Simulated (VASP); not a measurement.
# WCl4F2 (P2/m) in VASP: single point with PBE

Aim: the single point of WCl4F2 with PBE.

All numbers are computed with VASP 6.6.1; they aren't measurements. Logs are shortened: lines on timing, memory, paths and dates and some standing lists are left out, and cuts for length are marked.

## 1. The cell of the first run

Symmetry: P2/m, No. 10, monoclinic system. Conventional cell: a = 6.918 Å, b = 3.354 Å, c = 7.094 Å, α = 90.00°, β = 105.97°, γ = 90.00°. W (site symmetry 2/m) has 6 Cl at 2.23 to 2.41 Å within 2.9 Å. Within 3.5 Å of Cl (site symmetry m) lie 2 W at 2.41 Å and 3 F at 3.05 to 3.09 Å and 7 Cl at 3.27 to 3.47 Å. Within 2.9 Å of Cl (site symmetry m) lie 1 W at 2.23 Å and 3 F at 2.35 to 2.63 Å. Within 3.5 Å of F (site symmetry 2/m) lie 6 Cl at 2.63 to 3.05 Å and 2 F at 3.35 Å. Within 3.1 Å of F (site symmetry 2/m) lie 6 Cl at 2.35 to 3.09 Å.

The cell was generated, and may not be a known phase.

## 2. Single point, PBE

INCAR

```
SYSTEM = WCl4F2
PREC     = Accurate       ! precision mode
ENCUT    = 600            ! plane-wave cutoff, eV
EDIFF    = 1E-6           ! SCF threshold, eV
ISMEAR   = 0              ! smearing method
SIGMA    = 0.15           ! smearing width, eV
LREAL    = .FALSE.        ! projectors in reciprocal space
LASPH    = .TRUE.         ! aspherical terms in the spheres
NELM     = 120            ! most SCF steps
ALGO     = Normal         ! electronic algorithm
ISIF     = 2              ! what is computed and relaxed
LWAVE    = .FALSE.        ! write WAVECAR
LCHARG   = .TRUE.         ! write CHGCAR
GGA      = PE             ! functional
LELF     = .TRUE.         ! ELF
LVHAR    = .TRUE.       
NBANDS   = 37             ! bands
GGA_COMPAT= .FALSE.
```

KPOINTS

```
Automatic mesh
0
G
  2 3 2
  0 0 0
```

POSCAR

```
WCl4F2
1.0
    6.8662184326      0.0000000000     -0.8438517986
    0.0000000000      3.3538334400      0.0000000000
   -1.1054887014      0.0000000000      7.0072090063
W Cl F
1 4 2
Direct
    0.5000000000      0.0000000000      0.0000000000
    0.7242628181      0.5000000000      0.1856056678
    0.2757371819      0.5000000000      0.8143943322
    0.3234411319      0.0000000000      0.2197481862
    0.6765588681      0.0000000000      0.7802518138
    0.5000000000      0.5000000000      0.5000000000
    0.0000000000      0.0000000000      0.0000000000
```

Potentials or basis: VASP PAW PBE potentials, release 64 (W_sv, Cl, F).

Run with:

```console
> cat potpaw_PBE.64/W_sv/POTCAR potpaw_PBE.64/Cl/POTCAR potpaw_PBE.64/F/POTCAR > POTCAR
> mpirun -np 1 vasp_std > vasp.out
```

OUTCAR:

```text
SYSTEM = WCl4F2
   PREC = Accurate
   ENCUT = 600
   EDIFF = 1E-6
   ISMEAR = 0
   LREAL = .FALSE.
   LASPH = .TRUE.
   NELM = 120
   ISIF = 2
   GGA = PE

 ion  position               nearest neighbor table
   1  0.500  0.000  0.000-   4 2.23   5 2.23   2 2.41   3 2.41   2 2.41   3 2.41
   2  0.724  0.500  0.186-   1 2.41   1 2.41
   3  0.276  0.500  0.814-   1 2.41   1 2.41
   4  0.323  0.000  0.220-   1 2.23
   5  0.677  0.000  0.780-   1 2.23
   6  0.500  0.500  0.500-
   7  0.000  0.000  0.000-

  LATTYP: Found a simple monoclinic cell.
 ALAT       =     6.9178783902
 B/A-ratio  =     0.4848066489
 C/A-ratio  =     1.0254410481
 COS(beta)  =    -0.2751643371

  Lattice vectors:

 A1 = (   6.8662184326,   0.0000000000,  -0.8438517986)
 A2 = (   0.0000000000,   3.3538334400,   0.0000000000)
 A3 = (  -1.1054887014,   0.0000000000,   7.0072090063)

Analysis of symmetry for initial positions (statically):
=====================================================================
 Subroutine PRICEL returns:
 Original cell was already a primitive cell.

 Routine SETGRP: Setting up the symmetry group for a
 simple monoclinic supercell.

 Subroutine GETGRP returns: Found  4 space group operations
 (whereof  4 operations were pure point group operations)
 out of a pool of  4 trial point group operations.

The static configuration has the point symmetry C_2h.

Analysis of symmetry for dynamics (positions and initial velocities):
=====================================================================
 Subroutine PRICEL returns:
 Original cell was already a primitive cell.

 Routine SETGRP: Setting up the symmetry group for a
 simple monoclinic supercell.

 Subroutine GETGRP returns: Found  4 space group operations
 (whereof  4 operations were pure point group operations)
 out of a pool of  4 trial point group operations.

The dynamic configuration has the point symmetry C_2h.

 Subroutine INISYM returns: Found  4 space group operations
 (whereof  4 operations are pure point group operations),
 and found     1 'primitive' translations

----------------------------------------------------------------------------------------

                                     Primitive cell

  volume of cell :     158.2344

  direct lattice vectors                    reciprocal lattice vectors
     6.866218433  0.000000000 -0.843851799     0.148520250  0.000000000  0.023431220
     0.000000000  3.353833440  0.000000000     0.000000000  0.298166268  0.000000000
    -1.105488701  0.000000000  7.007209006     0.017885735  0.000000000  0.145531905

  length of vectors
     6.917878390  3.353833440  7.093876467     0.150357197  0.298166268  0.146626856

  position of ions in fractional coordinates (direct lattice)
     0.500000000  0.000000000  0.000000000
     0.724262818  0.500000000  0.185605668
     0.275737182  0.500000000  0.814394332
     0.323441132  0.000000000  0.219748186
     0.676558868  0.000000000  0.780251814
     0.500000000  0.500000000  0.500000000
     0.000000000  0.000000000  0.000000000

  ion indices of the primitive-cell ions
   primitive index   ion index
                 1           1
                 2           2
                 3           3
                 4           4
                 5           5
                 6           6
                 7           7

----------------------------------------------------------------------------------------

 KPOINTS: Automatic mesh

Automatic generation of k-mesh.
 Grid dimensions read from file:
 generate k-points for:    2    3    2

 Generating k-lattice:

  Cartesian coordinates                     Fractional coordinates (reciprocal lattice)
     0.074260125  0.000000000  0.011715610     0.500000000  0.000000000  0.000000000
     0.000000000  0.099388756  0.000000000     0.000000000  0.333333333  0.000000000
     0.008942867  0.000000000  0.072765953     0.000000000  0.000000000  0.500000000

  Length of vectors
     0.075178599  0.099388756  0.073313428

  Shift w.r.t. Gamma in fractional coordinates (k-lattice)
     0.000000000  0.000000000  0.000000000

 Subroutine IBZKPT returns following result:
 ===========================================

 Found      8 irreducible k-points:

 Following reciprocal coordinates:
            Coordinates               Weight
  0.000000  0.000000  0.000000      1.000000
  0.500000  0.000000  0.000000      1.000000
  0.000000  0.333333  0.000000      2.000000
  0.500000  0.333333  0.000000      2.000000
  0.000000  0.000000  0.500000      1.000000
  0.500000  0.000000  0.500000      1.000000
  0.000000  0.333333  0.500000      2.000000
  0.500000  0.333333  0.500000      2.000000
   k-points           NKPTS =      8   k-points in BZ     NKDIM =      8   number of bands    NBANDS=     37
   number of dos      NEDOS =    301   number of ions     NIONS =      7
   total plane-waves  NPLWV =  94080
   dimension x,y,z NGX =    56 NGY =   28 NGZ =   60
   dimension x,y,z NGXF=   112 NGYF=   56 NGZF=  120
   ions per type =               1   4   2
   NGX,Y,Z   is equivalent  to a cutoff of  13.46, 13.88, 14.06 a.u.
   NGXF,Y,Z  is equivalent  to a cutoff of  26.92, 27.76, 28.12 a.u.
 SYSTEM =  WCl4F2
   PREC   = accura    normal or accurate (medium, high low for compatibility)
   ISTART =      0    job   : 0-new  1-cont  2-samecut
   ICHARG =      2    charge: 1-file 2-atom 10-const
   ISPIN  =      1    spin polarized calculation?
   LNONCOLLINEAR =      F non collinear calculations
   LSORBIT =      F    spin-orbit coupling
   LASPH  =      T    aspherical Exc in radial PAW
   ENCUT  =  600.0 eV  44.10 Ry    6.64 a.u.  13.82  6.70 14.17*2*pi/ulx,y,z
   NELM   =    120;   NELMIN=  2; NELMDL= -5     # of ELM steps
   EDIFF  = 0.1E-05   stopping-criterion for ELM
   LREAL  =      F    real-space projection
   EDIFFG = 0.1E-04   stopping-criterion for IOM
   NSW    =      0    number of steps for IOM
   IBRION =     -1    ionic relax: 0-MD 1-quasi-New 2-CG
   NFREE  =      0    steps in history (QN), initial steepest desc. (CG)
   ISIF   =      2    stress and relaxation
   ISYM   =      2    0-nonsym 1-usesym 2-fastsym
   POTIM  = 0.5000    time-step for ionic-motion
   TEBEG  =    0.0;   TEEND  =   0.0 temperature during run
   PSTRESS=    0.0 pullay stress
   NELECT =      56.0000    total number of electrons
   NUPDOWN=      -1.0000    fix difference up-down
   EMIN   =  10.00;   EMAX   =-10.00  energy-range for DOS
   EFERMI =   0.00;   METHOD = LEGACY
   ISMEAR =     0;   SIGMA  =   0.15  broadening in eV -4-tet -1-fermi 0-gaus
   EFERMI_NEDOS =   21; number of points for ismear=-14 and -15
   IALGO  =     38    algorithm
   IMIX   =      4    mixing-type and parameters
     AMIX     =   0.40;   BMIX     =  1.00
     AMIX_MAG =   1.60;   BMIX_MAG =  1.00
  volume/ion in A,a.u.               =      22.60       152.55
  Fermi-wavevector in a.u.,A,eV,Ry     =   1.157988  2.188279 18.244529  1.340935
  Thomas-Fermi vector in A             =   2.294594
   LORBIT       =      0    0 simple, 1 ext, 2 COOP (PROOUT), +10 PAW based schemes
   GGA     = PE    functional components
   LHFCALC =     F    Hartree Fock is set to
   AEXX    =    0.0000 exact exchange contribution
   IVDW    =     0    specifies the selected vdW correction
   LEPSILON=     F    determine dielectric tensor
   LRPA    =     F    only Hartree local field effects (RPA)
 non-spin polarized calculation
 Gauss-broadening in eV      SIGMA  =   0.15
  energy-cutoff  :      600.00
  volume of cell :      158.23
 maximum number of plane-waves:      5301
 NGX is ok and might be reduce to    56

 number of electron      55.9999997 magnetization

 Free energy of the ion-electron system (eV)
  ---------------------------------------------------
  ext. energy  EPLUGINS =         0.00000000
  ---------------------------------------------------
  free energy    TOTEN  =       -28.26540440 eV

  energy without entropy =      -28.24668649  energy(sigma->0) =      -28.25604545

 E-fermi :   0.9834     XC(G=0):  -8.2887

 val. band max:        0.7810287853   @ k =   0.0000   0.0000   0.5000
 cond. band min:       0.9891825106   @ k =   0.0000   0.3333   0.0000
 fundamental gap:      0.2081537253
 Fermi energy:         0.9833846288

 k-point     1 :       0.0000    0.0000    0.0000
  band No.  band energies     occupation
      1     -74.7323      2.00000
      2     -39.0396      2.00000
      3     -38.8024      2.00000
      4     -38.7993      2.00000
      5     -19.3404      2.00000
      6     -18.7779      2.00000
[... 29 lines left out ...]
     36       8.1931      0.00000
     37       9.2568      0.00000

 k-point     2 :       0.5000    0.0000    0.0000
  band No.  band energies     occupation
      1     -74.7323      2.00000
      2     -39.0396      2.00000
      3     -38.8024      2.00000
      4     -38.7993      2.00000
      5     -19.3310      2.00000
      6     -18.7822      2.00000
[... 29 lines left out ...]
     36       8.2028      0.00000
     37       8.9423      0.00000

 k-point     3 :       0.0000    0.3333    0.0000
  band No.  band energies     occupation
      1     -74.7294      2.00000
      2     -39.1382      2.00000
      3     -38.7930      2.00000
      4     -38.7846      2.00000
      5     -19.2946      2.00000
      6     -18.7025      2.00000
[... 29 lines left out ...]
     36       9.6708      0.00000
     37      10.0440      0.00000

 k-point     4 :       0.5000    0.3333    0.0000
  band No.  band energies     occupation
      1     -74.7294      2.00000
      2     -39.1382      2.00000
      3     -38.7930      2.00000
      4     -38.7846      2.00000
      5     -19.2893      2.00000
      6     -18.7034      2.00000
[... 29 lines left out ...]
     36       8.8069      0.00000
     37       9.7559      0.00000

 k-point     5 :       0.0000    0.0000    0.5000
  band No.  band energies     occupation
      1     -74.7323      2.00000
      2     -39.0396      2.00000
      3     -38.8024      2.00000
      4     -38.7993      2.00000
      5     -19.3377      2.00000
      6     -18.7766      2.00000
[... 29 lines left out ...]
     36       8.4589      0.00000
     37       8.5015      0.00000

 k-point     6 :       0.5000    0.0000    0.5000
  band No.  band energies     occupation
      1     -74.7323      2.00000
      2     -39.0396      2.00000
      3     -38.8024      2.00000
      4     -38.7993      2.00000
      5     -19.3326      2.00000
      6     -18.7740      2.00000
[... 29 lines left out ...]
     36       8.4541      0.00000
     37       8.6153      0.00000

 k-point     7 :       0.0000    0.3333    0.5000
  band No.  band energies     occupation
      1     -74.7294      2.00000
      2     -39.1382      2.00000
      3     -38.7930      2.00000
      4     -38.7846      2.00000
      5     -19.2939      2.00000
      6     -18.7022      2.00000
[... 29 lines left out ...]
     36       8.9235      0.00000
     37      10.1616      0.00000

 k-point     8 :       0.5000    0.3333    0.5000
  band No.  band energies     occupation
      1     -74.7294      2.00000
      2     -39.1382      2.00000
      3     -38.7930      2.00000
      4     -38.7846      2.00000
      5     -19.2897      2.00000
      6     -18.7015      2.00000
[... 29 lines left out ...]
     36       9.3669      0.00000
     37      10.5043      0.00000

------------------------ aborting loop because EDIFF is reached ----------------------------------------

  FORCE on cell =-STRESS in cart. coord.  units (eV):
  Direction    XX          YY          ZZ          XY          YZ          ZX
  --------------------------------------------------------------------------------------
  -------------------------------------------------------------------------------------
  Total       -0.1504238     -0.0877410      0.0063427      0.0000000      0.0000000     -0.1265433
  in kB       -1.5230925     -0.8884071      0.0642218      0.0000000      0.0000000     -1.2812938
  external PRESSURE =      -0.7824259 kB  Pullay stress =       0.0000000 kB

 VOLUME and BASIS-vectors are now :
 -----------------------------------------------------------------------------
  energy-cutoff  :      600.00
  volume of cell :      158.23
      direct lattice vectors                 reciprocal lattice vectors
     6.866218433  0.000000000 -0.843851799     0.148520250  0.000000000  0.023431220
     0.000000000  3.353833440  0.000000000     0.000000000  0.298166268  0.000000000
    -1.105488701  0.000000000  7.007209006     0.017885735  0.000000000  0.145531905

 POSITION                                       TOTAL-FORCE (eV/Angst)
 -----------------------------------------------------------------------------------
      3.43311      0.00000     -0.42193        -0.000000     -0.000000     -0.000000
      4.76776      1.67692      0.68941        -0.055219      0.000000      0.022671
      0.99297      1.67692      5.47395         0.055219     -0.000000     -0.022671
      1.97789      0.00000      1.26689         0.059493     -0.000000     -0.017590
      3.78284      0.00000      4.89647        -0.059493      0.000000      0.017590
      2.88036      1.67692      3.08168        -0.000000     -0.000000     -0.000000
      0.00000      0.00000      0.00000        -0.000000     -0.000000     -0.000000
 -----------------------------------------------------------------------------------
    total drift:                                0.000000     -0.000000      0.000000

  FREE ENERGIE OF THE ION-ELECTRON SYSTEM (eV)
  ---------------------------------------------------
  free  energy   TOTEN  =       -28.2654044026 eV

  energy  without entropy=      -28.2466864876  energy(sigma->0) =      -28.25604545
```

It took 98 s on 1 thread of Intel Xeon (Emerald Rapids), shared host; peak memory 0.32 GiB.

What came out:

```
Free energy            : -28.2654 eV
Pressure               : -0.1 GPa
Largest force          : 0.062 eV/Å
Band gap on the k mesh : zero (bands 28 and 29 overlap by 0.61 eV)
```

Forces in eV/Å, atoms in the order of the input:
```
W    0.000  0.000  0.000
Cl  -0.055  0.000  0.023
Cl   0.055  0.000 -0.023
Cl   0.059  0.000 -0.018
Cl  -0.059  0.000  0.018
F    0.000  0.000  0.000
F    0.000  0.000  0.000
```

Stress tensor (GPa, compression positive):
```
-0.15  0.00 -0.13
 0.00 -0.09  0.00
-0.13  0.00  0.01
```

Caveat: the k points lie up to 0.62 Å⁻¹ apart, too coarse for converged energies and pressures of a metal; spin-orbit coupling is left out, which moves the levels of the heavy elements.

The gap in the log of VASP goes by the Fermi energy; the results here count the filled bands.